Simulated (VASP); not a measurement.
Input of a VASP 6.6.1 run:

The input INCAR:

```
  PREC = Accurate
  ENCUT = 500
  EDIFF = 1E-6
  ISMEAR = 0
  SIGMA = 0.1
  LREAL = False
  LASPH = True
  NELM = 200
  ALGO = Normal
  ISIF = 2
  LWAVE = False
  LCHARG = False
  ISPIN = 2
  MAGMOM = 1 0 0
  LORBIT = 11
  LMAXMIX = 4
  GGA = PE
  NBANDS = 26
  GGA_COMPAT = False
```

The input KPOINTS:

```
Automatic mesh
0
Gamma
  6 6 4
```

POSCAR

```
ScGaS
1.0
    4.0533290500      0.0000000000      0.0000000000
   -2.0266645200      3.5102859300      0.0000000000
    0.0000000000      0.0000000000      4.8298376400
Sc Ga S
1 1 1
Direct
    0.0000000000      0.0000000000      0.0000000000
    0.3333333300      0.6666666700      0.5000000000
    0.6666666700      0.3333333300      0.5000000000
```

Potentials or basis: VASP PAW PBE potentials, release 64 (Sc_sv, Ga_d, S).

Command:

```sh
$ cat potpaw_PBE.64/Sc_sv/POTCAR potpaw_PBE.64/Ga_d/POTCAR potpaw_PBE.64/S/POTCAR > POTCAR
$ mpirun -np 1 vasp_std > vasp.out
```

Problem. Estimate the pressure.

Solution. -1.2 GPa.

Problem. What does it give for the net moment?

Solution. 0.00 μB per cell.

Problem. Estimate the band gap on the k mesh.

Solution. Zero (filled and empty bands overlap).

Stress tensor (GPa, compression positive):
```
  4.32   0.00   0.00
  0.00   4.32   0.00
  0.00   0.00 -12.33
```

Caveat: the stress differs along the axes, from -12 to 4 GPa.

Timing: the PBE single point behind this (3 atoms in its input) took 75 s on one MPI rank of Intel Xeon (Emerald Rapids). The host was shared with other jobs.
